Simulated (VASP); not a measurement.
# Rh (P6_3/mmc) in VASP: notebook

The runs below take Rh through relaxation of cell and atoms, with PBEsol.

All numbers are computed with VASP 6.6.1; they aren't measurements. Logs are shortened: lines on timing, memory, paths and dates and some standing lists are left out, and cuts for length are marked.

## Step 1: The cell of the first run

It takes space group P6_3/mmc (No. 194, hexagonal). Conventional cell: a = 2.650 Å, b = 2.650 Å, c = 8.646 Å, α = 90.00°, β = 90.00°, γ = 120.00°. Within 3.5 Å of Rh (site symmetry -3m) lie 12 Rh at 2.65 Å. Rh (site symmetry -6m2) has 12 Rh at 2.65 Å within 3.5 Å.

This isn't the form of Rh at room conditions, which is fcc.

## Step 2: Relaxation of cell and atoms, PBEsol, target pressure 3 GPa, at which the enthalpy is minimised

File INCAR:

```
PREC = Accurate
ENCUT = 600
EDIFF = 1E-6
ISMEAR = 0
SIGMA = 0.1
LREAL = False
LASPH = True
NELM = 60
ALGO = Fast
ISIF = 3
LWAVE = False
LCHARG = False
GGA = PS
IBRION = 2
NSW = 70
EDIFFG = -0.008
PSTRESS = 30.0
```

File KPOINTS:

```
regular mesh
0
Gamma
  18 18 6
```

File POSCAR:

```
Rh
1.0
    2.6504116192      0.0000000000      0.0000000000
   -1.3252058096      2.2953237927      0.0000000000
    0.0000000000      0.0000000000      8.6455258956
Rh
4
Direct
    0.0000000000      0.0000000000      0.0000000000
    0.3333333333      0.6666666667      0.2500000000
    0.0000000000      0.0000000000      0.5000000000
    0.6666666667      0.3333333333      0.7500000000
```

Potentials or basis: VASP PAW PBE potentials, release 64 (Rh_pv).

Launch:

```console
> cat potpaw_PBE.64/Rh_pv/POTCAR > POTCAR
> mpirun -np 1 vasp_std > vasp.out
```

OUTCAR:

```text
PREC = Accurate
   ENCUT = 600
   EDIFF = 1E-6
   ISMEAR = 0
   LREAL = False
   LASPH = True
   NELM = 60
   ISIF = 3
   GGA = PS
   IBRION = 2
   NSW = 70
   EDIFFG = -0.008
   PSTRESS = 30.0

 ion  position               nearest neighbor table
   1  0.000  0.000  0.000-   2 2.65   4 2.65   2 2.65   4 2.65   4 2.65   2 2.65
   2  0.333  0.667  0.250-   1 2.65   3 2.65   1 2.65   3 2.65   1 2.65   3 2.65
   3  0.000  0.000  0.500-   2 2.65   4 2.65   2 2.65   4 2.65   4 2.65   2 2.65
   4  0.667  0.333  0.750-   1 2.65   3 2.65   1 2.65   3 2.65   1 2.65   3 2.65

  LATTYP: Found a hexagonal cell.
 ALAT       =     2.6504116192
 C/A-ratio  =     3.2619559290

  Lattice vectors:

 A1 = (   2.6504116192,   0.0000000000,   0.0000000000)
 A2 = (  -1.3252058096,   2.2953237927,   0.0000000000)
 A3 = (   0.0000000000,   0.0000000000,   8.6455258956)

Analysis of symmetry for initial positions (statically):
=====================================================================
 Subroutine PRICEL returns:
 Original cell was already a primitive cell.

 Routine SETGRP: Setting up the symmetry group for a
 hexagonal supercell.

 Subroutine GETGRP returns: Found 24 space group operations
 (whereof 12 operations were pure point group operations)
 out of a pool of 24 trial point group operations.

The static configuration has the point symmetry D_3d.
 The point group associated with its full space group is D_6h.

Analysis of symmetry for dynamics (positions and initial velocities):
=====================================================================
 Subroutine PRICEL returns:
 Original cell was already a primitive cell.

 Routine SETGRP: Setting up the symmetry group for a
 hexagonal supercell.

 Subroutine GETGRP returns: Found 24 space group operations
 (whereof 12 operations were pure point group operations)
 out of a pool of 24 trial point group operations.

The dynamic configuration has the point symmetry D_3d.
 The point group associated with its full space group is D_6h.

 Subroutine INISYM returns: Found 24 space group operations
 (whereof 12 operations are pure point group operations),
 and found     1 'primitive' translations

----------------------------------------------------------------------------------------

                                     Primitive cell

  volume of cell :      52.5955

  direct lattice vectors                    reciprocal lattice vectors
     2.650411619  0.000000000  0.000000000     0.377299885  0.217834190  0.000000000
    -1.325205810  2.295323793  0.000000000     0.000000000  0.435668381  0.000000000
     0.000000000  0.000000000  8.645525896     0.000000000  0.000000000  0.115666764

  length of vectors
     2.650411619  2.650411619  8.645525896     0.435668381  0.435668381  0.115666764

  position of ions in fractional coordinates (direct lattice)
     0.000000000  0.000000000  0.000000000
     0.333333333  0.666666667  0.250000000
     0.000000000  0.000000000  0.500000000
     0.666666667  0.333333333  0.750000000

  ion indices of the primitive-cell ions
   primitive index   ion index
                 1           1
                 2           2
                 3           3
                 4           4

----------------------------------------------------------------------------------------

 KPOINTS: regular mesh

Automatic generation of k-mesh.
 Grid dimensions read from file:
 generate k-points for:   18   18    6

 Generating k-lattice:

  Cartesian coordinates                     Fractional coordinates (reciprocal lattice)
     0.020961105  0.012101899  0.000000000     0.055555556 -0.000000000  0.000000000
     0.000000000  0.024203799  0.000000000     0.000000000  0.055555556  0.000000000
     0.000000000  0.000000000  0.019277794     0.000000000  0.000000000  0.166666667

  Length of vectors
     0.024203799  0.024203799  0.019277794

  Shift w.r.t. Gamma in fractional coordinates (k-lattice)
     0.000000000  0.000000000  0.000000000

 Subroutine IBZKPT returns following result:
 ===========================================

 Found    148 irreducible k-points:

 Following reciprocal coordinates:
            Coordinates               Weight
  0.000000  0.000000  0.000000      1.000000
  0.055556  0.000000  0.000000      6.000000
  0.111111  0.000000  0.000000      6.000000
  0.166667  0.000000  0.000000      6.000000
  0.222222  0.000000  0.000000      6.000000
  0.277778  0.000000  0.000000      6.000000
[... 16 lines left out ...]
  0.333333  0.111111  0.000000     12.000000
  0.388889  0.111111  0.000000     12.000000
 [... further k-points ...]
   k-points           NKPTS =    148   k-points in BZ     NKDIM =    148   number of bands    NBANDS=     36
   number of dos      NEDOS =    301   number of ions     NIONS =      4
   total plane-waves  NPLWV =  40320
   dimension x,y,z NGX =    24 NGY =   24 NGZ =   70
   dimension x,y,z NGXF=    48 NGYF=   48 NGZF=  140
   ions per type =               4
   NGX,Y,Z   is equivalent  to a cutoff of  15.05, 15.05, 13.46 a.u.
   NGXF,Y,Z  is equivalent  to a cutoff of  30.11, 30.11, 26.92 a.u.
 SYSTEM =  unknown system
   PREC   = accura    normal or accurate (medium, high low for compatibility)
   ISTART =      0    job   : 0-new  1-cont  2-samecut
   ICHARG =      2    charge: 1-file 2-atom 10-const
   ISPIN  =      1    spin polarized calculation?
   LNONCOLLINEAR =      F non collinear calculations
   LSORBIT =      F    spin-orbit coupling
   LASPH  =      T    aspherical Exc in radial PAW
   ENCUT  =  600.0 eV  44.10 Ry    6.64 a.u.   5.29  5.29 17.27*2*pi/ulx,y,z
   NELM   =     60;   NELMIN=  2; NELMDL= -5     # of ELM steps
   EDIFF  = 0.1E-05   stopping-criterion for ELM
   LREAL  =      F    real-space projection
   EDIFFG = -.8E-02   stopping-criterion for IOM
   NSW    =     70    number of steps for IOM
   IBRION =      2    ionic relax: 0-MD 1-quasi-New 2-CG
   NFREE  =      1    steps in history (QN), initial steepest desc. (CG)
   ISIF   =      3    stress and relaxation
   ISYM   =      2    0-nonsym 1-usesym 2-fastsym
   POTIM  = 0.5000    time-step for ionic-motion
   TEBEG  =    0.0;   TEEND  =   0.0 temperature during run
   PSTRESS=   30.0 pullay stress
   NELECT =      60.0000    total number of electrons
   NUPDOWN=      -1.0000    fix difference up-down
   EMIN   =  10.00;   EMAX   =-10.00  energy-range for DOS
   EFERMI =   0.00;   METHOD = LEGACY
   ISMEAR =     0;   SIGMA  =   0.10  broadening in eV -4-tet -1-fermi 0-gaus
   EFERMI_NEDOS =   21; number of points for ismear=-14 and -15
   IALGO  =     68    algorithm
   IMIX   =      4    mixing-type and parameters
     AMIX     =   0.40;   BMIX     =  1.00
     AMIX_MAG =   1.60;   BMIX_MAG =  1.00
  volume/ion in A,a.u.               =      13.15        88.73
  Fermi-wavevector in a.u.,A,eV,Ry     =   1.710576  3.232520 39.811598  2.926070
  Thomas-Fermi vector in A             =   2.788849
   LORBIT       =      0    0 simple, 1 ext, 2 COOP (PROOUT), +10 PAW based schemes
   GGA     = PS    functional components
   LHFCALC =     F    Hartree Fock is set to
   AEXX    =    0.0000 exact exchange contribution
   IVDW    =     0    specifies the selected vdW correction
   LEPSILON=     F    determine dielectric tensor
   LRPA    =     F    only Hartree local field effects (RPA)
 conjugate gradient relaxation of ions
 non-spin polarized calculation
 RMM-DIIS sequential band-by-band and
 Gauss-broadening in eV      SIGMA  =   0.10
  energy-cutoff  :      600.00
  volume of cell :       52.60
 maximum number of plane-waves:      1772
 NGX is ok and might be reduce to    24

--------------------------------------- Ionic step        1  -------------------------------------------

 number of electron      60.0000008 magnetization

 Free energy of the ion-electron system (eV)
  ---------------------------------------------------
  ext. energy  EPLUGINS =         0.00000000
  ---------------------------------------------------
  free energy    TOTEN  =       -32.44502091 eV

  energy without entropy =      -32.41776395  energy(sigma->0) =      -32.43139243

------------------------ aborting loop because EDIFF is reached ----------------------------------------

  FORCE on cell =-STRESS in cart. coord.  units (eV):
  Direction    XX          YY          ZZ          XY          YZ          ZX
  --------------------------------------------------------------------------------------
  -------------------------------------------------------------------------------------
  Total        2.8852282      2.8852282      2.8833687     -0.0000000      0.0000000     -0.0000000
  in kB       87.8905240     87.8905240     87.8338771     -0.0000000      0.0000000     -0.0000000
  external PRESSURE =      57.8716417 kB  Pullay stress =      30.0000000 kB
[... 225 lines left out ...]
  enthalpy is  TOTEN    =       -31.4766380741 eV   P V=        1.0020450345

--------------------------------------- Ionic step        7  -------------------------------------------

 number of electron      59.9999997 magnetization

 Free energy of the ion-electron system (eV)
  ---------------------------------------------------
  ext. energy  EPLUGINS =         0.00000000
  ---------------------------------------------------
  free energy    TOTEN  =       -32.47870655 eV

  energy without entropy =      -32.45074289  energy(sigma->0) =      -32.46472472

 E-fermi :  12.2935     XC(G=0): -14.3938

 val. band max:       12.2862479332   @ k =   0.2222   0.1667   0.3333
 cond. band min:      12.3006331653   @ k =   0.2778   0.1111   0.0000
 fundamental gap:      0.0143852321
 Fermi energy:        12.2934865161

 k-point     1 :       0.0000    0.0000    0.0000
  band No.  band energies     occupation
      1     -34.9243      2.00000
      2     -34.5309      2.00000
      3     -34.5219      2.00000
      4     -34.2260      2.00000
      5     -34.2260      2.00000
      6     -34.1816      2.00000
[... 925 lines left out ...]
     35      16.1428      0.00000
     36      18.9858      0.00000

 [... further k-points ...]

------------------------ aborting loop because EDIFF is reached ----------------------------------------

  FORCE on cell =-STRESS in cart. coord.  units (eV):
  Direction    XX          YY          ZZ          XY          YZ          ZX
  --------------------------------------------------------------------------------------
  -------------------------------------------------------------------------------------
  Total        1.0317789      1.0317789      1.0259014     -0.0000000      0.0000000     -0.0000000
  in kB       30.8895193     30.8895193     30.7135579     -0.0000000      0.0000000     -0.0000000
  external PRESSURE =       0.8308655 kB  Pullay stress =      30.0000000 kB
[... 19 lines left out ...]
  FREE ENERGIE OF THE ION-ELECTRON SYSTEM (eV)
  ---------------------------------------------------
  free  energy   TOTEN  =       -32.4787065539 eV

  energy  without entropy=      -32.4507428947  energy(sigma->0) =      -32.46472472

  enthalpy is  TOTEN    =       -31.4766396263 eV   P V=        1.0020669276

 reached required accuracy - stopping structural energy minimisation
```

Wall time 19 min (1 thread of Intel Xeon Platinum 8259CL at 2.50GHz (Skylake/Cascade Lake), shared host); peak memory 0.38 GiB.

What came out:

```yaml
Free_energy: -32.4787 eV
Relaxed_volume: 13.38 Å³/atom
Relaxed_cell: a = 2.666 Å, b = 2.666 Å, c = 8.695 Å, α = 90.00°, β = 90.00°, γ = 120.00°
Space_group_after_relaxing_to_0.1_Å: P6_3/mmc (No. 194)
Energy_change_on_relaxing_the_run_minimises_the_enthalpy: -8.4 meV/atom
Ionic_steps: 7
Pressure_after_relaxing: 3.1 GPa
Band_gap_on_the_k_mesh: zero (bands 30 and 31 overlap by 2.10 eV)
```

Step by step:
| step | energy change (eV) | largest force (eV/Å) | pressure (GPa) | volume (Å³) |
| --- | --- | --- | --- | --- |
| 1 | 0.0000 | 0.0000 | 8.79 | 52.60 |
| 2 | 0.0391 | 0.0000 | -10.78 | 56.29 |
| 3 | -0.0344 | 0.0000 | 2.88 | 53.55 |
| 4 | -0.0340 | 0.0000 | 2.90 | 53.53 |
| 5 | -0.0326 | 0.0000 | 3.38 | 53.46 |
| 6 | -0.0337 | 0.0000 | 3.11 | 53.52 |
| 7 | -0.0337 | 0.0000 | 3.08 | 53.52 |

Final structure:
```
CELL_PARAMETERS angstrom
2.66591 0.00000 0.00000
-1.33295 2.30874 0.00000
0.00000 0.00000 8.69491
ATOMIC_POSITIONS crystal
Rh 0.00000 0.00000 0.00000
Rh 0.33333 0.66667 0.25000
Rh 0.00000 0.00000 0.50000
Rh 0.66667 0.33333 0.75000
```

Caveat: the cell is relaxed towards a set pressure, so the run minimises the enthalpy, not the energy; the highest band is partly filled, so the run has too few bands; the PAW data sets were made with another functional, which shifts forces and pressure a little.

## Step 3: Relaxation of cell and atoms, PBEsol

This run uses another cell than the first one, of 13.80 Å³/atom.

File INCAR:

```
SYSTEM = Rh
  ALGO = Fast
  EDIFF = 1E-7
  EDIFFG = -0.005
  ENCUT = 600
  GGA = PS
  IBRION = 2
  ISIF = 3
  ISMEAR = 0
  LASPH = .TRUE.
  LCHARG = .FALSE.
  LREAL = .FALSE.
  LWAVE = .FALSE.
  NELM = 80
  NSW = 100
  PREC = Accurate
  SIGMA = 0.1
```

File KPOINTS:

```
k-points
0
G
  18 18 6
  0 0 0
```

File POSCAR:

```
Rh
1.0
    2.6917446234      0.0000000000      0.0000000000
   -1.3458723117      2.3311192244      0.0000000000
    0.0000000000      0.0000000000      8.7980701300
Rh
4
Direct
    0.0000000000      0.0000000000      0.0000000000
    0.3333333300      0.6666666700      0.2500000000
    0.0000000000      0.0000000000      0.5000000000
    0.6666666700      0.3333333300      0.7500000000
```

Potentials or basis: VASP PAW PBE potentials, release 64 (Rh_pv).

Launch:

```console
> cat potpaw_PBE.64/Rh_pv/POTCAR > POTCAR
> mpirun -np 1 vasp_std > vasp.out
```

Run time: 30 min. Hardware: 1 thread of Intel Xeon Platinum 8375C at 2.90GHz (Ice Lake), shared host; peak memory 0.39 GiB.

It converged, with:

```
Free energy                           : -32.4882 eV
Relaxed volume                        : 13.52 Å³/atom
Relaxed cell                          : a = 2.675 Å, b = 2.675 Å, c = 8.725 Å, α = 90.00°, β = 90.00°, γ = 120.00°
Space group after relaxing (to 0.1 Å) : P6_3/mmc (No. 194)
Energy gained by relaxing             : 5.3 meV/atom
Ionic steps                           : 9
Pressure after relaxing               : 0.0 GPa
Band gap on the k mesh                : zero (bands 30 and 31 overlap by 2.06 eV)
```

The path:
```tsv
step	energy change (eV)	largest force (eV/Å)	pressure (GPa)	volume (Å³)
1	0.0000	0.0000	-5.84	55.21
2	0.1262	0.0000	17.91	51.28
3	-0.0213	0.0000	-0.12	54.09
4	-0.0213	0.0000	0.00	54.07
5	-0.0213	0.0000	0.13	54.04
6	-0.0213	0.0000	-0.24	54.12
7	-0.0214	0.0000	-0.09	54.09
8	-0.0214	0.0000	0.11	54.05
9	-0.0214	0.0000	0.01	54.07
```

Final structure:
```
CELL_PARAMETERS angstrom
2.67505 0.00000 0.00000
-1.33752 2.31666 0.00000
0.00000 0.00000 8.72455
ATOMIC_POSITIONS crystal
Rh 0.00000 0.00000 0.00000
Rh 0.33333 0.66667 0.25000
Rh 0.00000 0.00000 0.50000
Rh 0.66667 0.33333 0.75000
```

Levels at points of the mesh, in eV from the Fermi level:
```tsv
k point	band 26	band 27	band 28	band 29	band 30	band 31	band 32	band 33	band 34	band 35
(0.00, 0.00, 0.00)	-2.72	-2.72	-1.49	-1.49	-0.89	-0.89	-0.36	-0.36	0.44	0.44
(0.50, 0.00, 0.00)	0.56	0.57	0.62	0.67	0.85	0.86	0.89	1.15	2.21	4.35
(0.00, 0.00, 0.50)	-2.96	-1.23	-1.23	-1.17	-1.17	-1.17	-1.17	0.08	0.08	0.08
(0.50, 0.00, 0.50)	-1.05	-0.12	-0.12	0.60	0.60	0.83	0.83	2.87	2.87	4.27
```

Caveat: the highest band is partly filled, so the run has too few bands; the PAW data sets were made with another functional, which shifts forces and pressure a little.
